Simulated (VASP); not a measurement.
# Te17Mo8 (a cell with a defect) in VASP: single point with PBE

Aim: the single point of Te17Mo8 (a cell with a defect) with PBE.

All numbers are computed with VASP 6.6.1; they aren't measurements. Logs are shortened: lines on timing, memory, paths and dates and some standing lists are left out, and cuts for length are marked.

### 1 The cell of the first run

The cell holds a defect, 25 atoms: a = 7.113 Å, b = 7.113 Å, c = 15.332 Å, α = 90.00°, β = 90.00°, γ = 120.00°.

### 2 Single point, PBE (with an interstitial atom, then relaxed in part)

File INCAR:

```
SYSTEM = Te17Mo8
PREC = Accurate
ENCUT = 520
EDIFF = 1E-6
ISMEAR = 0
SIGMA = 0.01
LREAL = Auto
LASPH = .True.
NELM = 60
ALGO = Normal
ISIF = 2
LWAVE = .False.
LCHARG = .False.
GGA = PE
NBANDS = 125
NELECT = 216.0
```

File KPOINTS:

```
regular mesh
0
Gamma
  2 2 2
  0 0 0
```

File POSCAR:

```
Te17Mo8
1.0
   -3.5566632816     -6.1603215093      0.0000000000
    7.1133265633      0.0000000001      0.0000000000
    0.0000000000      0.0000000000     15.3316105713
Te Mo
17 8
Direct
    0.1660641482      0.8361416352      0.6024002911
    0.1660609757      0.3294281114      0.6023992662
    0.6727634059      0.8361409297      0.6023957477
    0.6682954139      0.3339092667      0.6050869227
    0.3418439757      0.1705096613      0.1606175072
    0.3349575016      0.6670644761      0.1591726716
    0.8315027203      0.1705130725      0.1606180625
    0.8315025359      0.6601692654      0.1606198445
    0.3304778911      0.1648347842      0.3959333691
    0.3349518107      0.6670655377      0.3932468325
    0.8371898065      0.1648422161      0.3959361216
    0.8371891411      0.6715422590      0.3959364443
    0.1717467865      0.8304590888      0.8377129528
    0.1717447061      0.3408037054      0.8377184417
    0.6613977184      0.8304619633      0.8377139206
    0.6683043327      0.3339243004      0.8391612294
    0.0015025754      0.0003762690     -0.0008362800
    0.1667837673      0.8352332160      0.2768705198
    0.1667755198      0.3307231222      0.2768704175
    0.6712969128      0.8352460099      0.2768735543
    0.6682849941      0.3337358541      0.2845279537
    0.3319613780      0.1657395398      0.7214645154
    0.3349652339      0.6672319574      0.7138047786
    0.8364646335      0.1657366880      0.7214619975
    0.8364658003      0.6702561573      0.7214596294
```

Potentials or basis: VASP PAW PBE potentials, release 64 (Te, Mo_sv).

On the command line:

```
cat potpaw_PBE.64/Te/POTCAR potpaw_PBE.64/Mo_sv/POTCAR > POTCAR
mpirun -np 1 vasp_std > vasp.out
```

OUTCAR:

```text
SYSTEM = Te17Mo8
   PREC = Accurate
   ENCUT = 520
   EDIFF = 1E-6
   ISMEAR = 0
   LREAL = Auto
   LASPH = .True.
   NELM = 60
   ISIF = 2
   GGA = PE
   NELECT = 216.0

 ion  position               nearest neighbor table
   1  0.166  0.836  0.602-  23 2.69  25 2.73  22 2.73   2 3.51   3 3.51   4 3.56   4 3.56   3 3.60
                             2 3.60  13 3.61
   2  0.166  0.329  0.602-  23 2.69  22 2.73  24 2.73   1 3.51   3 3.51   4 3.56   4 3.56   3 3.60
                             1 3.60  14 3.61
   3  0.673  0.836  0.602-  23 2.69  25 2.73  24 2.73   2 3.51   1 3.51   4 3.56   4 3.56   1 3.60
                             2 3.60  15 3.61
   4  0.668  0.334  0.605-  22 2.73  24 2.73  25 2.73   2 3.56   3 3.56   1 3.56   1 3.56   3 3.56
                             2 3.56  16 3.59
   5  0.342  0.171  0.161-  18 2.73  19 2.73  21 2.77  17 3.24   7 3.48   8 3.48   6 3.56   6 3.56
                             9 3.61   8 3.63   7 3.63
   6  0.335  0.667  0.159-  19 2.75  18 2.75  20 2.75   8 3.56   7 3.56   5 3.56   5 3.56   7 3.56
                             8 3.56  10 3.59
   7  0.832  0.171  0.161-  19 2.73  20 2.73  21 2.77  17 3.24   8 3.48   5 3.48   6 3.56   6 3.56
                            11 3.61   5 3.63   8 3.63
   8  0.832  0.660  0.161-  18 2.73  20 2.73  21 2.77  17 3.24   7 3.48   5 3.48   6 3.56   6 3.56
                            12 3.61   5 3.63   7 3.63
   9  0.330  0.165  0.396-  21 2.69  19 2.73  18 2.73  12 3.51  11 3.51  10 3.56  10 3.56  11 3.60
[... 10 lines left out ...]
                             2 3.61  15 3.63  13 3.63
  15  0.661  0.830  0.838-  24 2.73  25 2.73  23 2.77  17 3.24  13 3.48  14 3.48  16 3.56  16 3.56
                             3 3.61  14 3.63  13 3.63
  16  0.668  0.334  0.839-  25 2.75  22 2.75  24 2.75  13 3.56  15 3.56  14 3.56  14 3.56  15 3.56
                            13 3.56   4 3.59
  17  0.002  0.000  0.999-  15 3.24   7 3.24  13 3.24   8 3.24   5 3.24  14 3.24
  18  0.167  0.835  0.277-   8 2.73   5 2.73  12 2.73   9 2.73  10 2.73   6 2.75
  19  0.167  0.331  0.277-   7 2.73   5 2.73   9 2.73  11 2.73  10 2.73   6 2.75
  20  0.671  0.835  0.277-   7 2.73   8 2.73  11 2.73  12 2.73  10 2.73   6 2.75
  21  0.668  0.334  0.285-  11 2.69   9 2.69  12 2.69   8 2.77   7 2.77   5 2.77
  22  0.332  0.166  0.721-  13 2.73  14 2.73   2 2.73   1 2.73   4 2.73  16 2.75
  23  0.335  0.667  0.714-   2 2.69   3 2.69   1 2.69  15 2.77  14 2.77  13 2.77
  24  0.836  0.166  0.721-  15 2.73  14 2.73   2 2.73   3 2.73   4 2.73  16 2.75
  25  0.836  0.670  0.721-  15 2.73  13 2.73   3 2.73   1 2.73   4 2.73  16 2.75

  LATTYP: Found a hexagonal cell.
 ALAT       =     7.1133265633
 C/A-ratio  =     2.1553362460

  Lattice vectors:

 A1 = (  -3.5566632816,  -6.1603215093,   0.0000000000)
 A2 = (   7.1133265633,   0.0000000001,   0.0000000000)
 A3 = (   0.0000000000,   0.0000000000,  15.3316105713)

Analysis of symmetry for initial positions (statically):
=====================================================================
[... 167 lines left out ...]
   EFERMI =   0.00;   METHOD = LEGACY
   ISMEAR =     0;   SIGMA  =   0.01  broadening in eV -4-tet -1-fermi 0-gaus
   EFERMI_NEDOS =   21; number of points for ismear=-14 and -15
   IALGO  =     38    algorithm
   IMIX   =      4    mixing-type and parameters
     AMIX     =   0.40;   BMIX     =  1.00
     AMIX_MAG =   1.60;   BMIX_MAG =  1.00
  volume/ion in A,a.u.               =      26.87       181.35
  Fermi-wavevector in a.u.,A,eV,Ry     =   1.121514  2.119355 17.113328  1.257794
  Thomas-Fermi vector in A             =   2.258168
   LORBIT       =      0    0 simple, 1 ext, 2 COOP (PROOUT), +10 PAW based schemes
   GGA     = PE    functional components
   LHFCALC =     F    Hartree Fock is set to
   AEXX    =    0.0000 exact exchange contribution
   IVDW    =     0    specifies the selected vdW correction
   LEPSILON=     F    determine dielectric tensor
   LRPA    =     F    only Hartree local field effects (RPA)
 non-spin polarized calculation
 Gauss-broadening in eV      SIGMA  =   0.01
  energy-cutoff  :      520.00
  volume of cell :      671.84
 maximum number of plane-waves:     18092
 NGX is ok and might be reduce to    54

 number of electron     215.9999999 magnetization

 Free energy of the ion-electron system (eV)
  ---------------------------------------------------
  ext. energy  EPLUGINS =         0.00000000
  ---------------------------------------------------
  free energy    TOTEN  =      -130.35249806 eV

  energy without entropy =     -130.35249806  energy(sigma->0) =     -130.35249806

 E-fermi :   8.1827     XC(G=0): -10.0147

 val. band max:        8.0471738876   @ k =   0.0000   0.0000   0.0000
 cond. band min:       8.2911686545   @ k =   0.0000   0.5000   0.5000
 fundamental gap:      0.2439947669
 Fermi energy:         8.1827108088

 k-point     1 :       0.0000    0.0000    0.0000
  band No.  band energies     occupation
      1     -53.5330      2.00000
      2     -53.5328      2.00000
      3     -53.5267      2.00000
      4     -53.5266      2.00000
      5     -53.5264      2.00000
      6     -53.5262      2.00000
[... 973 lines left out ...]
    119       8.9187      0.00000
    120       8.9576      0.00000
 [bands above 120 left out]

------------------------ aborting loop because EDIFF is reached ----------------------------------------

  FORCE on cell =-STRESS in cart. coord.  units (eV):
  Direction    XX          YY          ZZ          XY          YZ          ZX
  --------------------------------------------------------------------------------------
  -------------------------------------------------------------------------------------
  Total       26.9910442     27.0017801     40.9091240     -0.0038835      0.0003973     -0.0138590
  in kB       64.3674589     64.3930614     97.5588914     -0.0092614      0.0009475     -0.0330505
  external PRESSURE =      75.4398039 kB  Pullay stress =       0.0000000 kB

 VOLUME and BASIS-vectors are now :
 -----------------------------------------------------------------------------
  energy-cutoff  :      520.00
  volume of cell :      671.84
      direct lattice vectors                 reciprocal lattice vectors
    -3.556663282 -6.160321509  0.000000000     0.000000000 -0.162329190  0.000000000
     7.113326563  0.000000000  0.000000000     0.140581202 -0.081164595  0.000000000
     0.000000000  0.000000000 15.331610571     0.000000000  0.000000000  0.065224720

 POSITION                                       TOTAL-FORCE (eV/Angst)
 -----------------------------------------------------------------------------------
      5.35711     -1.02301      9.23577        -0.003349     -0.001789     -0.023492
      1.75271     -1.02299      9.23575         0.005528     -0.001130     -0.023023
      3.55495     -4.14444      9.23570         0.000609      0.005531     -0.020303
     -0.00170     -4.11691      9.27696        -0.000202      0.003085     -0.007431
     -0.00293     -2.10587      2.46253        -0.003195      0.001931     -0.020799
      3.55372     -2.06345      2.44037         0.000404      0.000187     -0.019978
[... 17 lines left out ...]
     -1.79608     -5.15289     11.06117         0.001744      0.000237     -0.001359
      1.79272     -5.15290     11.06114        -0.002358      0.000145     -0.001222
 -----------------------------------------------------------------------------------
    total drift:                                0.005004      0.017479      0.012650

  FREE ENERGIE OF THE ION-ELECTRON SYSTEM (eV)
  ---------------------------------------------------
  free  energy   TOTEN  =      -130.3524980637 eV

  energy  without entropy=     -130.3524980637  energy(sigma->0) =     -130.35249806
```

Wall time 24 min (1 thread of Intel Xeon Platinum 8559C (Emerald Rapids), shared host); peak memory 0.93 GiB.

What came out:

* Free energy: -130.3525 eV
* Largest force: 0.026 eV/Å

Forces in eV/Å, atoms in the order of the input:
```
Te  -0.003 -0.002 -0.023
Te   0.006 -0.001 -0.023
Te   0.001  0.006 -0.020
Te   0.000  0.003 -0.007
Te  -0.003  0.002 -0.021
Te   0.000  0.000 -0.020
Te  -0.006 -0.003 -0.025
Te   0.004 -0.001 -0.023
Te   0.001  0.001  0.021
Te   0.000  0.001  0.017
Te   0.000  0.001  0.020
Te   0.002 -0.001  0.018
Te  -0.003  0.001  0.021
Te   0.002  0.000  0.022
Te   0.001  0.001  0.021
Te  -0.001 -0.001  0.021
Te   0.002  0.000  0.004
Mo   0.000 -0.001  0.002
Mo   0.001 -0.001  0.001
Mo  -0.001  0.001  0.001
Mo   0.000 -0.001  0.006
Mo   0.000 -0.003 -0.002
Mo   0.000 -0.001 -0.008
Mo   0.002  0.000 -0.001
Mo  -0.002  0.000 -0.001
```

Caveat: the k points lie up to 0.51 Å⁻¹ apart; the cell carries a net charge on a neutralising background, which shifts energy and pressure; the cell differs from its parent crystal (with an interstitial atom, then relaxed in part); the cell is charged against a uniform background, so pressure and absolute levels hang on convention; spin-orbit coupling is left out, which moves the levels of the heavy elements.
